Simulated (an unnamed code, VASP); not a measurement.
One calculation of AlNi2, two programs

```xyz
3
Lattice="2.6361 0.0000 0.0000 -1.3180 2.2829 0.0000 0.0000 0.0000 6.1923" Properties=species:S:1:pos:R:3 pbc="T T T"
Al    0.0000    0.0000    0.0000
Ni    0.0000    1.5219    4.2889
Ni    0.0000    1.5219    1.9034
```

Change from the starting cell: species swapped into the Te2W type (P-6m2, No. 187).

Alike in both runs: functional PBE; k mesh 6 × 6 × 4; occupations gaussian, width 0.1 eV; no spin polarisation.

The unnamed code relaxed the structure, and its values are those at the end. VASP's run is a single point on that final structure, the one shown.

|  | VASP | unnamed code |
| --- | --- | --- |
| version | VASP 6.6.1 | unnamed code |
| potentials or method | VASP PAW PBE potentials, release 64 (Al, Ni), cutoff 600 eV | scalar-relativistic, plane waves, PAW |
| valence electrons in the cell | 23 | 39 |

|  | VASP | unnamed code | unnamed code less VASP |
| --- | --- | --- | --- |
| gap on the k mesh at the Fermi level (eV) | none | none | - |
| pressure (GPa) | 0.2 | 0.1 | -0.13 |
| rms of the force components (eV/Å) | 0.011 | 0.001 | -0.0099 |

A gap of «none» marks a metal or a gap that the smearing closes. VASP's potentials hold 23 valence electrons a cell and the unnamed code's 39, so a difference there can come from the potentials and not from the codes.

The k mesh is coarse, so the values compare programs but aren't converged.

Time and hardware:

- unnamed code: 4.4 s of wall time on 1 thread of an Intel Xeon 6975P-C (Granite Rapids), started by `dft run input.yaml --threads 1 --pin off --max-ram 2560MiB --backend cpu --events-out ev --progress --plain --runs-dir out`.

Each time is that of a single run on a shared host, so it is rough. The unnamed code's time covers its whole relaxation, of 4 steps. The unnamed code was a development build. These times show the scale of the cost.
